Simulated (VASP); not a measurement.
SiS2, 6 atoms in the cell. The structure is tetragonal, space group I-42d (No. 122). The conventional cell has a = 5.420 Å, b = 5.420 Å, c = 8.716 Å, α = 90.00°, β = 90.00°, γ = 90.00°. Si (site symmetry -4) has 4 S at 2.14 Å within 2.8 Å. Within 2.8 Å of S (site symmetry 2) lie 2 Si at 2.14 Å. 

| Item | Value |
| --- | --- |
| Program | VASP 6.6.1 |
| Task | single point |
| Functional | PBE-based global hybrid with 10 % exact exchange |
| Potentials or basis | VASP PAW PBE potentials, release 64 (Si, S) |
| Cutoff | 400 eV |
| k mesh | 4 × 4 × 4 |
| Occupations | gaussian, width 0.05 eV |
| Spin | no spin polarisation |
| Dipole correction | no |
| Grid for exact exchange (PRECFOCK) | Normal |
| Share of exact exchange | 0.1 |
| Further INCAR settings | ALGO = Normal; EDIFF = 1e-06; NBANDS = 25 |

Potentials or basis: VASP PAW PBE potentials, release 64 (Si, S).

Launch:

```bash
$ cat potpaw_PBE.64/Si/POTCAR potpaw_PBE.64/S/POTCAR > POTCAR
$ cp INCAR.step1 INCAR
$ mpirun -np 1 vasp_std > vasp.out
$ cp INCAR.step2 INCAR
$ mpirun -np 1 vasp_std > vasp.out
```

Hardware: 1 thread of Intel Xeon 8259CL, on a shared host.

**Question.** How long does it take, and how much memory?

**Answer.** It took 52 min on 1 thread of Intel Xeon 8259CL, on a shared host, peak memory 0.27 GiB. Counts: k points 13.
